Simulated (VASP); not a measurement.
# H17C36 in VASP: single point with PBEsol

Aim: the single point of H17C36 with PBEsol.

Everything below comes from runs of VASP 6.6.1. Logs are shortened: lines on timing, memory, paths and dates and some standing lists are left out, and cuts for length are marked.

## 1. The cell of the first run

The cell holds a slab with vacuum, 53 atoms: a = 7.573 Å, b = 7.573 Å, c = 17.776 Å, α = 90.00°, β = 90.00°, γ = 60.00°.

## 2. Single point, PBEsol, collinear spin

File INCAR:

```
PREC = Accurate ; ENCUT = 520
EDIFF = 1E-7 ; ISMEAR = 0
SIGMA = 0.02 ; LREAL = Auto
LASPH = T ; NELM = 150
ALGO = Normal ; ISIF = 2
LWAVE = F ; LCHARG = F
ISPIN = 2 ; MAGMOM = 0 0 0 0 0 0 0 0 0 0 0 0 0 0 0 0 0 0 0 0 0 0 0 0 0 0 0 0 0 0 0 0 0 0 0 0 0 0 0 0 0 0 0 0 0 0.3 0 0 0 0 0 0 0
LORBIT = 11 ; GGA = PS
NBANDS = 116 ; LUSENCCL = F
```

File KPOINTS:

```
regular mesh
0
Gamma
  2 2 1
```

File POSCAR:

```
H17C36
1.0
    7.5731140000      0.0000000000      0.0000000000
    3.7865570000      6.5585090000      0.0000000000
    0.0000000000      0.0000000000     17.7764260000
H C
17 36
Direct
    0.1111111721      0.1111110772      0.0562542774
    0.4444444614      0.1111110772      0.0562542774
    0.7777777507      0.1111110772      0.0562542774
    0.1111110586      0.4444444614      0.0562542774
    0.4444443479      0.4444444614      0.0562542774
    0.7777777693      0.4444444614      0.0562542774
    0.1111110772      0.7777778455      0.0562542774
    0.4444443665      0.7777778455      0.0562542774
    0.7777777879      0.7777778455      0.0562542774
    0.6668847874      0.0011048243      0.3240038239
   -0.0007887122      0.0012655315      0.3239790158
    0.3343408198      0.3335797816      0.3239902104
    0.6668413158      0.3332887094      0.3236903751
    0.0000915652      0.6664752614      0.3237561926
    0.3342081947      0.6656319295      0.3239890291
    0.6671587183      0.6652056130      0.3240295321
    0.9986644975      0.3338055951      0.3240048365
    0.1111111721      0.1111110772      0.1181339826
    0.4444444614      0.1111110772      0.1181339826
    0.7777777507      0.1111110772      0.1181339826
    0.1111110586      0.4444444614      0.1181339826
    0.4444443479      0.4444444614      0.1181339826
    0.7777777693      0.4444444614      0.1181339826
    0.1111110772      0.7777778455      0.1181339826
    0.4444443665      0.7777778455      0.1181339826
    0.7777777879      0.7777778455      0.1181339826
   -0.1111110772      0.2222221545      0.1471210242
    0.2222222121      0.2222221545      0.1471210242
    0.5555556335      0.2222221545      0.1471210242
   -0.1111110586      0.5555555386      0.1471210242
    0.2222222307      0.5555555386      0.1471210242
    0.5555556521      0.5555555386      0.1471210242
   -0.1111111721      0.8888889228      0.1471210242
    0.2222222493      0.8888889228      0.1471210242
    0.5555555386      0.8888889228      0.1471210242
   -0.1110886167      0.2222564610      0.2339642401
    0.2225488299      0.2216682176      0.2349089181
    0.5555894803      0.2222431958      0.2339720031
   -0.1111032544      0.5555602653      0.2339758284
    0.2222852466      0.5555570634      0.2339794287
    0.5555965280      0.5555485248      0.2339849979
   -0.1111173397      0.8889770526      0.2340185254
    0.2225344542      0.8891848742      0.2348689213
    0.5550245560      0.8891770980      0.2349204503
   -0.0004079624      0.0005106344      0.2614632998
    0.3333573516      0.0000015247      0.2555733644
    0.6666877973      0.0005081948      0.2614859140
   -0.0004434320      0.3334000152      0.2614718504
    0.3338320601      0.3333637264      0.2614681376
    0.6666977572      0.3333413128      0.2610977032
    0.0000492510      0.6666634139      0.2611703837
    0.3338058207      0.6662335906      0.2614689814
    0.6667523924      0.6661658923      0.2614938458
```

Potentials or basis: VASP PAW PBE potentials, release 64 (H, C).

Launch:

```console
> cat potpaw_PBE.64/H/POTCAR potpaw_PBE.64/C/POTCAR > POTCAR
> mpirun -np 1 vasp_std > vasp.out
```

OUTCAR:

```text
PREC = Accurate
   ENCUT = 520
   EDIFF = 1E-7
   ISMEAR = 0
   LREAL = Auto
   LASPH = T
   NELM = 150
   ISIF = 2
   ISPIN = 2
   LORBIT = 11
   GGA = PS

 ion  position               nearest neighbor table
   1  0.111  0.111  0.056-  18 1.10
   2  0.444  0.111  0.056-  19 1.10
   3  0.778  0.111  0.056-  20 1.10
   4  0.111  0.444  0.056-  21 1.10
   5  0.444  0.444  0.056-  22 1.10
   6  0.778  0.444  0.056-  23 1.10
[... 9 lines left out ...]
  16  0.667  0.665  0.324-  53 1.11
  17  0.999  0.334  0.324-  48 1.11
[... 26 lines left out ...]
  44  0.555  0.889  0.235-  46 1.50  47 1.54  53 1.54  35 1.56
  45  1.000  0.001  0.261-  11 1.11  36 1.53  43 1.54  42 1.54
  46  0.333  0.000  0.256-  44 1.50  37 1.50  43 1.50
  47  0.667  0.001  0.261-  10 1.11  38 1.53  44 1.54  42 1.54
  48  1.000  0.333  0.261-  17 1.11  36 1.53  37 1.54  39 1.54
  49  0.334  0.333  0.261-  12 1.11  38 1.53  37 1.54  40 1.54
  50  0.667  0.333  0.261-  13 1.11  41 1.53  38 1.54  36 1.54
  51  0.000  0.667  0.261-  14 1.11  40 1.54  39 1.54  42 1.54
  52  0.334  0.666  0.261-  15 1.11  41 1.53  43 1.54  40 1.54
  53  0.667  0.666  0.261-  16 1.11  41 1.53  39 1.54  44 1.54

  LATTYP: Found a hexagonal cell.
 ALAT       =     7.5731139049
 C/A-ratio  =     2.3473073590

  Lattice vectors:

 A1 = (  -3.7865570000,  -6.5585090000,   0.0000000000)
 A2 = (   7.5731140000,   0.0000000000,   0.0000000000)
 A3 = (   0.0000000000,   0.0000000000,  17.7764260000)

Analysis of symmetry for initial positions (statically):
=====================================================================
 Subroutine PRICEL returns:
 Original cell was already a primitive cell.

 Routine SETGRP: Setting up the symmetry group for a
 hexagonal supercell.

 Subroutine GETGRP returns: Found  1 space group operations
 (whereof  1 operations were pure point group operations)
 out of a pool of 24 trial point group operations.

The static configuration has the point symmetry C_1 .

Analysis of symmetry for dynamics (positions and initial velocities):
=====================================================================
 Subroutine PRICEL returns:
 Original cell was already a primitive cell.

 Routine SETGRP: Setting up the symmetry group for a
 hexagonal supercell.

 Subroutine GETGRP returns: Found  1 space group operations
 (whereof  1 operations were pure point group operations)
 out of a pool of 24 trial point group operations.

The dynamic configuration has the point symmetry C_1 .

Analysis of structural, dynamic, and magnetic symmetry:
=====================================================================
 Subroutine PRICEL returns:
 Original cell was already a primitive cell.

 Routine SETGRP: Setting up the symmetry group for a
 hexagonal supercell.

 Subroutine GETGRP returns: Found  1 space group operations
 (whereof  1 operations were pure point group operations)
 out of a pool of 24 trial point group operations.

The overall configuration has the point symmetry C_1 .

 Subroutine INISYM returns: Found  1 space group operations
 (whereof  1 operations are pure point group operations),
 and found     1 'primitive' translations

----------------------------------------------------------------------------------------

                                     Primitive cell

  volume of cell :     882.9255

  direct lattice vectors                    reciprocal lattice vectors
     7.573114000  0.000000000  0.000000000     0.132046078 -0.076236840  0.000000000
     3.786557000  6.558509000  0.000000000     0.000000000  0.152473680  0.000000000
     0.000000000  0.000000000 17.776426000     0.000000000  0.000000000  0.056254277

  length of vectors
[... 144 lines left out ...]
  0.000000  0.500000  0.000000      1.000000
   k-points           NKPTS =      4   k-points in BZ     NKDIM =      4   number of bands    NBANDS=    116
   number of dos      NEDOS =    301   number of ions     NIONS =     53
   total plane-waves  NPLWV = 439040
   dimension x,y,z NGX =    56 NGY =   56 NGZ =  140
   dimension x,y,z NGXF=   112 NGYF=  112 NGZF=  280
   ions per type =              17  36
   NGX,Y,Z   is equivalent  to a cutoff of  12.29, 12.29, 13.09 a.u.
   NGXF,Y,Z  is equivalent  to a cutoff of  24.59, 24.59, 26.19 a.u.
 SYSTEM =  unknown system
   PREC   = accura    normal or accurate (medium, high low for compatibility)
   ISTART =      0    job   : 0-new  1-cont  2-samecut
   ICHARG =      2    charge: 1-file 2-atom 10-const
   ISPIN  =      2    spin polarized calculation?
   LNONCOLLINEAR =      F non collinear calculations
   LSORBIT =      F    spin-orbit coupling
   LASPH  =      T    aspherical Exc in radial PAW
   ENCUT  =  520.0 eV  38.22 Ry    6.18 a.u.  14.08 14.08 33.05*2*pi/ulx,y,z
   NELM   =    150;   NELMIN=  2; NELMDL= -5     # of ELM steps
   EDIFF  = 0.1E-06   stopping-criterion for ELM
   LREAL  =      T    real-space projection
   EDIFFG = 0.1E-05   stopping-criterion for IOM
   NSW    =      0    number of steps for IOM
   IBRION =     -1    ionic relax: 0-MD 1-quasi-New 2-CG
   NFREE  =      0    steps in history (QN), initial steepest desc. (CG)
   ISIF   =      2    stress and relaxation
   ISYM   =      2    0-nonsym 1-usesym 2-fastsym
   POTIM  = 0.5000    time-step for ionic-motion
   TEBEG  =    0.0;   TEEND  =   0.0 temperature during run
   PSTRESS=    0.0 pullay stress
   NELECT =     161.0000    total number of electrons
   NUPDOWN=      -1.0000    fix difference up-down
   EMIN   =  10.00;   EMAX   =-10.00  energy-range for DOS
   EFERMI =   0.00;   METHOD = LEGACY
   ISMEAR =     0;   SIGMA  =   0.02  broadening in eV -4-tet -1-fermi 0-gaus
   EFERMI_NEDOS =   21; number of points for ismear=-14 and -15
   IALGO  =     38    algorithm
   IMIX   =      4    mixing-type and parameters
     AMIX     =   0.40;   BMIX     =  1.00
     AMIX_MAG =   1.60;   BMIX_MAG =  1.00
  volume/ion in A,a.u.               =      16.66       112.42
  Fermi-wavevector in a.u.,A,eV,Ry     =   0.928344  1.754315 11.725799  0.861822
  Thomas-Fermi vector in A             =   2.054510
   LORBIT       =     11    0 simple, 1 ext, 2 COOP (PROOUT), +10 PAW based schemes
   GGA     = PS    functional components
   LHFCALC =     F    Hartree Fock is set to
   AEXX    =    0.0000 exact exchange contribution
   IVDW    =     0    specifies the selected vdW correction
   LEPSILON=     F    determine dielectric tensor
   LRPA    =     F    only Hartree local field effects (RPA)
 spin polarized calculation
 Gauss-broadening in eV      SIGMA  =   0.02
  energy-cutoff  :      520.00
  volume of cell :      882.93
 maximum number of plane-waves:     23770
   NGX = 29   NGY = 29   NGZ = 67

 number of electron     160.9999999 magnetization       0.9999854

 Free energy of the ion-electron system (eV)
  ---------------------------------------------------
  ext. energy  EPLUGINS =         0.00000000
  ---------------------------------------------------
  free energy    TOTEN  =      -405.00820216 eV

  energy without entropy =     -405.00820216  energy(sigma->0) =     -405.00820216

 E-fermi :  -0.3539     XC(G=0):  -4.6108

 val. band max:       -0.4781366445   @ k =   0.5000   0.0000   0.0000
 cond. band min:       0.8170794552   @ k =   0.0000   0.0000   0.0000
 fundamental gap:      1.2952160997
 Fermi energy:        -0.3538821858

 spin component 1

 k-point     1 :       0.0000    0.0000    0.0000
  band No.  band energies     occupation
      1     -20.5642      1.00000
      2     -17.9969      1.00000
      3     -17.9016      1.00000
      4     -17.9002      1.00000
      5     -17.8804      1.00000
      6     -17.8757      1.00000
[... 369 lines left out ...]
     91       4.6548      0.00000
     92       5.3457      0.00000
 Fermi energy:        -0.3538821858

 spin component 2

 k-point     1 :       0.0000    0.0000    0.0000
  band No.  band energies     occupation
      1     -20.5313      1.00000
      2     -17.8994      1.00000
      3     -17.8817      1.00000
      4     -17.8806      1.00000
      5     -17.8768      1.00000
      6     -17.8632      1.00000
[... 369 lines left out ...]
     91       4.7678      0.00000
     92       5.3738      0.00000
 [bands above 92 left out]

------------------------ aborting loop because EDIFF is reached ----------------------------------------

  FORCE on cell =-STRESS in cart. coord.  units (eV):
  Direction    XX          YY          ZZ          XY          YZ          ZX
  --------------------------------------------------------------------------------------
  -------------------------------------------------------------------------------------
  Total       -4.7775477     -4.7679179     -0.7595209     -0.0149200     -0.0236823     -0.0710145
  in kB       -8.6694501     -8.6519757     -1.3782445     -0.0270741     -0.0429745     -0.1288645
  external PRESSURE =      -6.2332234 kB  Pullay stress =       0.0000000 kB

 VOLUME and BASIS-vectors are now :
 -----------------------------------------------------------------------------
  energy-cutoff  :      520.00
  volume of cell :      882.93
      direct lattice vectors                 reciprocal lattice vectors
     7.573114000  0.000000000  0.000000000     0.132046078 -0.076236840  0.000000000
     3.786557000  6.558509000  0.000000000     0.000000000  0.152473680  0.000000000
     0.000000000  0.000000000 17.776426000     0.000000000  0.000000000  0.056254277

 POSITION                                       TOTAL-FORCE (eV/Angst)
 -----------------------------------------------------------------------------------
      1.26219      0.72872      1.00000         0.008229     -0.004665     -0.323010
      3.78656      0.72872      1.00000        -0.007405     -0.004922     -0.322871
      6.31093      0.72872      1.00000         0.000528     -0.000731     -0.339587
      2.52437      2.91489      1.00000         0.000394     -0.002904     -0.346682
      5.04874      2.91489      1.00000         0.000039      0.000082     -0.339410
      7.57311      2.91489      1.00000         0.000808      0.000088     -0.339449
[... 45 lines left out ...]
      5.05068      4.36950      4.64798        -0.005744      0.008990     -0.001118
      7.57187      4.36906      4.64843         0.002019      0.009019      0.000803
 -----------------------------------------------------------------------------------
    total drift:                               -0.011363      0.015147      0.080231

  FREE ENERGIE OF THE ION-ELECTRON SYSTEM (eV)
  ---------------------------------------------------
  free  energy   TOTEN  =      -405.0082021618 eV

  energy  without entropy=     -405.0082021618  energy(sigma->0) =     -405.00820216

 total charge

# of ion       s       p       d       tot
------------------------------------------
    1        0.642   0.043   0.000   0.685
    2        0.642   0.043   0.000   0.685
    3        0.643   0.043   0.000   0.686
    4        0.643   0.043   0.000   0.686
    5        0.643   0.043   0.000   0.686
    6        0.643   0.043   0.000   0.686
[... 45 lines left out ...]
   52        0.832   1.756   0.000   2.588
   53        0.832   1.756   0.000   2.588
--------------------------------------------------
tot         40.647  63.480   0.000 104.127

 magnetization (x)

# of ion       s       p       d       tot
------------------------------------------
    1        0.001  -0.000   0.000   0.001
    2        0.001  -0.000   0.000   0.001
    3       -0.000   0.000   0.000   0.000
    4        0.002   0.000   0.000   0.002
    5       -0.000   0.000   0.000   0.000
    6       -0.000   0.000   0.000   0.000
[... 45 lines left out ...]
   52        0.001   0.004   0.000   0.005
   53        0.001   0.004   0.000   0.005
--------------------------------------------------
tot          0.059   0.462   0.000   0.521
```

Wall time 6.9 min (1 × NVIDIA H100 80GB with 1 thread of AMD EPYC 7R13 (Zen 3), shared host); peak memory 2.1 GiB.

What came out:

| Quantity | Value |
| --- | --- |
| Free energy | -405.0082 eV |
| Largest force | 1.422 eV/Å |
| Band gap on the k mesh | 1.30 eV (least direct gap 1.48 eV) |
| Net moment | 1.00 μB per cell |
| Site moments | H +0.00, -0.00 (each value once); C -0.00, +0.00, +0.01, +0.03, -0.01, +0.39 (each value once) μB |
| Valence electrons inside the program's atomic spheres | H 0.69, 0.68 (each value once); C 2.58, 2.56, 2.54, 2.55, 2.57, 2.59, 2.52 (each value once) |

Forces on the atoms (eV/Å):
```
H    0.008 -0.005 -0.323
H   -0.007 -0.005 -0.323
H    0.001 -0.001 -0.340
H    0.000 -0.003 -0.347
H    0.000  0.000 -0.339
H    0.001  0.000 -0.339
H    0.002  0.001 -0.347
H    0.001  0.009 -0.323
H   -0.002  0.001 -0.347
H    0.006 -0.001  0.040
H   -0.021 -0.007  0.042
H    0.004  0.006  0.038
H   -0.004  0.000  0.039
H    0.002  0.003  0.042
H   -0.002 -0.009  0.039
H    0.002  0.000  0.031
H   -0.002  0.000  0.033
C    0.009  0.004  1.411
C   -0.001  0.004  1.422
C   -0.007 -0.002  1.313
C    0.004  0.040  1.350
C   -0.009  0.000  1.321
C    0.005 -0.004  1.322
C   -0.038 -0.030  1.341
C   -0.005  0.004  1.422
C    0.044 -0.018  1.353
C   -0.001  0.007 -0.992
C   -0.002  0.110 -1.229
C    0.010  0.001 -0.988
C   -0.020 -0.005 -0.983
C    0.019 -0.005 -0.984
C    0.008 -0.002 -0.983
C    0.002  0.020 -0.974
C   -0.093 -0.057 -1.240
C    0.099 -0.064 -1.224
C   -0.004  0.015  0.006
C   -0.009 -0.003 -0.003
C    0.005  0.003  0.004
C   -0.009 -0.001  0.005
C    0.006 -0.004  0.005
C    0.007  0.001  0.006
C   -0.006 -0.006  0.000
C    0.012 -0.004  0.004
C   -0.001 -0.003  0.004
C    0.005  0.000  0.006
C   -0.005  0.001  0.025
C   -0.001 -0.006  0.001
C   -0.001 -0.005  0.003
C   -0.011 -0.003  0.003
C    0.005 -0.004  0.000
C   -0.003  0.004 -0.002
C   -0.006  0.009 -0.001
C    0.002  0.009  0.001
```

Caveat: the k points lie up to 0.48 Å⁻¹ apart; there is no dipole correction, which matters where the two faces differ; the PAW data sets were made with another functional, which shifts forces and pressure a little.
